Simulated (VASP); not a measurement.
# Sn (Fd-3m) in VASP: a series of runs, part 2 of 2

VASP 6.6.1.

**3. Single point, r2SCAN+D3(BJ)**

This run uses another cell than the first one, of 32.45 Å³/atom, 1.021 times its volume.

File POSCAR:

```
Sn
1.0
    0.0000000000      3.1896436215      3.1896436215
    3.1896436215      0.0000000000      3.1896436215
    3.1896436215      3.1896436215      0.0000000000
Sn
2
Direct
    0.7500000000      0.7500000000      0.7500000000
    0.5000000000      0.5000000000      0.5000000000
```

File INCAR.step1:

```
ALGO = Normal
EDIFF = 1E-4
ENCUT = 520
GGA = PE
ISMEAR = -1
LASPH = T
LCHARG = F
LREAL = F
LWAVE = T
NBANDS = 21
NELM = 100
PREC = Accurate
SIGMA = 0.05
```

File INCAR.step2:

```
ALGO = Normal
EDIFF = 1E-7
ENCUT = 520
ISIF = 2
ISMEAR = -1
ISTART = 1
IVDW = 12
LASPH = T
LCHARG = F
LMIXTAU = T
LREAL = F
LWAVE = F
METAGGA = R2SCAN
NBANDS = 21
NELM = 100
PREC = Accurate
SIGMA = 0.05
VDW_A1 = 0.49484001
VDW_A2 = 5.73083694
VDW_S6 = 1.0
VDW_S8 = 0.78981345
```

File KPOINTS:

```
k-points
0
Gamma
  7 7 7
```

Potentials or basis: VASP PAW PBE potentials, release 64 (Sn_d).

Run with:

```
> cat potpaw_PBE.64/Sn_d/POTCAR > POTCAR
> cp INCAR.step1 INCAR
> mpirun -np 1 vasp_std > vasp.out
> cp INCAR.step2 INCAR
> mpirun -np 1 vasp_std > vasp.out
```

OUTCAR:

```text
EDIFF = 1E-7
   ENCUT = 520
   ISIF = 2
   ISMEAR = -1
   ISTART = 1
   IVDW = 12
   LASPH = T
   LREAL = F
   METAGGA = R2SCAN
   NELM = 100
   PREC = Accurate
 IVDW          = 12

 ion  position               nearest neighbor table
   1  0.750  0.750  0.750-   2 2.76   2 2.76   2 2.76   2 2.76
   2  0.500  0.500  0.500-   1 2.76   1 2.76   1 2.76   1 2.76

  LATTYP: Found a face centered cubic cell.
 ALAT       =     6.3792872430

  Lattice vectors:

 A1 = (   0.0000000000,   3.1896436215,   3.1896436215)
 A2 = (   3.1896436215,   0.0000000000,   3.1896436215)
 A3 = (   3.1896436215,   3.1896436215,   0.0000000000)

Analysis of symmetry for initial positions (statically):
=====================================================================
 Subroutine PRICEL returns:
 Original cell was already a primitive cell.

 Routine SETGRP: Setting up the symmetry group for a
 face centered cubic supercell.
[... 155 lines left out ...]

 Free energy of the ion-electron system (eV)
  ---------------------------------------------------
  ext. energy  EPLUGINS =         0.00000000
  ---------------------------------------------------
  free energy    TOTEN  =       -49.40082704 eV

  energy without entropy =      -49.40001771  energy(sigma->0) =      -49.40042238

 E-fermi :   6.2140     XC(G=0):  -9.8376

 val. band max:        6.1815916183   @ k =   0.0000   0.0000   0.0000
 cond. band min:       6.4449575243   @ k =   0.4286   0.0000   0.0000
 fundamental gap:      0.2633659059
 Fermi energy:         6.2140130852

 k-point     1 :       0.0000    0.0000    0.0000
  band No.  band energies     occupation
      1     -16.3682      2.00000
      2     -16.3682      2.00000
      3     -16.3682      2.00000
      4     -16.2939      2.00000
      5     -16.2939      2.00000
      6     -15.9232      2.00000
[... 469 lines left out ...]
     20      15.5123      0.00000
     21      17.5315      0.00000

------------------------ aborting loop because EDIFF is reached ----------------------------------------

 Edisp (eV)   -0.30759

 E8    (eV) :    -0.1195

  FORCE on cell =-STRESS in cart. coord.  units (eV):
  Direction    XX          YY          ZZ          XY          YZ          ZX
  --------------------------------------------------------------------------------------
  -------------------------------------------------------------------------------------
  Total       1.55597     1.55597     1.55597     0.00000     0.00000     0.00000
  in kB      38.41091    38.41091    38.41091     0.00000     0.00000     0.00000
  external pressure =       38.41 kB  Pullay stress =        0.00 kB

 VOLUME and BASIS-vectors are now :
 -----------------------------------------------------------------------------
  energy-cutoff  :      520.00
  volume of cell :       64.90
      direct lattice vectors                 reciprocal lattice vectors
     0.000000000  3.189643622  3.189643622    -0.156757324  0.156757324  0.156757324
     3.189643622  0.000000000  3.189643622     0.156757324 -0.156757324  0.156757324
     3.189643622  3.189643622  0.000000000     0.156757324  0.156757324 -0.156757324

 POSITION                                       TOTAL-FORCE (eV/Angst)
 -----------------------------------------------------------------------------------
      4.78447      4.78447      4.78447        -0.000000     -0.000000     -0.000000
      3.18964      3.18964      3.18964         0.000000      0.000000      0.000000
 -----------------------------------------------------------------------------------
    total drift:                                0.000000      0.000000      0.000000

  FREE ENERGIE OF THE ION-ELECTRON SYSTEM (eV)
  ---------------------------------------------------
  free  energy   TOTEN  =       -49.7084143434 eV

  energy  without entropy=      -49.7076050073  energy(sigma->0) =      -49.70800968
```

Wall time 42 s (1 thread of Intel Xeon 6975P-C (Granite Rapids), shared host); peak memory 0.21 GiB.

What came out:

```
Free energy                : -49.7084 eV
Pressure                   : 3.8 GPa
Dispersion energy per atom : -0.154 eV
```

Caveat: the PAW data sets were made with another functional, which shifts forces and pressure a little; spin-orbit coupling is left out, which moves the levels of the heavy elements; pairwise dispersion overbinds metals, which lowers pressure and volume.

**4. Single point, r2SCAN+D3(BJ)**

This run uses another cell than the first one, of 33.13 Å³/atom, 1.043 times its volume.

File POSCAR:

```
Sn
1.0
    0.0000000000      3.2116418589      3.2116418589
    3.2116418589      0.0000000000      3.2116418589
    3.2116418589      3.2116418589      0.0000000000
Sn
2
Direct
    0.7500000000      0.7500000000      0.7500000000
    0.5000000000      0.5000000000      0.5000000000
```

File INCAR.step1:

```
SYSTEM = Sn
  ALGO = Normal
  EDIFF = 1E-4
  ENCUT = 520
  GGA = PE
  ISMEAR = -1
  LASPH = .TRUE.
  LCHARG = .FALSE.
  LREAL = .FALSE.
  LWAVE = .TRUE.
  NBANDS = 21
  NELM = 60
  PREC = Accurate
  SIGMA = 0.05
```

File INCAR.step2:

```
SYSTEM = Sn
  ALGO = Normal
  EDIFF = 1E-6
  ENCUT = 520
  ISIF = 2
  ISMEAR = -1
  ISTART = 1
  IVDW = 12
  LASPH = .TRUE.
  LCHARG = .FALSE.
  LMIXTAU = .TRUE.
  LREAL = .FALSE.
  LWAVE = .FALSE.
  METAGGA = R2SCAN
  NBANDS = 21
  NELM = 60
  PREC = Accurate
  SIGMA = 0.05
  VDW_A1 = 0.49484001
  VDW_A2 = 5.73083694
  VDW_S6 = 1.0
  VDW_S8 = 0.78981345
```

File KPOINTS:

```
k-points
0
G
  7 7 7
  0 0 0
```

Run with:

```
> cat potpaw_PBE.64/Sn_d/POTCAR > POTCAR
> cp INCAR.step1 INCAR
> mpirun -np 1 vasp_std > vasp.out
> cp INCAR.step2 INCAR
> mpirun -np 1 vasp_std > vasp.out
```

Wall time 36 s (1 thread of Intel Xeon 6975P-C (Granite Rapids), shared host); peak memory 0.22 GiB.

The run converged. Its results:

- Free energy: -49.7362 eV
- Pressure: 2.6 GPa
- Band gap on the k mesh: zero (filled and empty bands touch)
- Dispersion energy per atom: -0.151 eV

Levels at points of the mesh, in eV from the Fermi level:
| k point | band 12 | band 13 | band 14 | band 15 | band 16 | band 17 |
| --- | --- | --- | --- | --- | --- | --- |
| (0.00, 0.00, 0.00) | -0.16 | -0.03 | -0.03 | -0.03 | 2.19 | 2.19 |

Caveat: the PAW data sets were made with another functional, which shifts forces and pressure a little; spin-orbit coupling is left out, which moves the levels of the heavy elements; pairwise dispersion overbinds metals, which lowers pressure and volume.

**5. The runs side by side**

| cell | gap on the mesh (eV) | pressure (GPa) |
| --- | --- | --- |
| a = 4.479 Å, angles 60.0°, 2 atoms | 0.18 | 5.2 |
| a = 4.511 Å, angles 60.0°, 2 atoms | - | 3.8 |
| a = 4.542 Å, angles 60.0°, 2 atoms | none | 2.6 |

Alike in all rows: task single point; level r2SCAN+D3(BJ); potentials or basis VASP PAW PBE potentials, release 64 (Sn_d); no spin polarisation; k mesh 7 × 7 × 7; cutoff (eV) 520; smearing fermi-dirac 0.05 eV.

Caveats: the PAW data sets were made with another functional, which shifts forces and pressure a little; spin-orbit coupling is left out, which moves the levels of the heavy elements; pairwise dispersion overbinds metals, which lowers pressure and volume (some runs).

Total energies depend on the potentials used, so only differences within one code and one set of settings carry meaning.
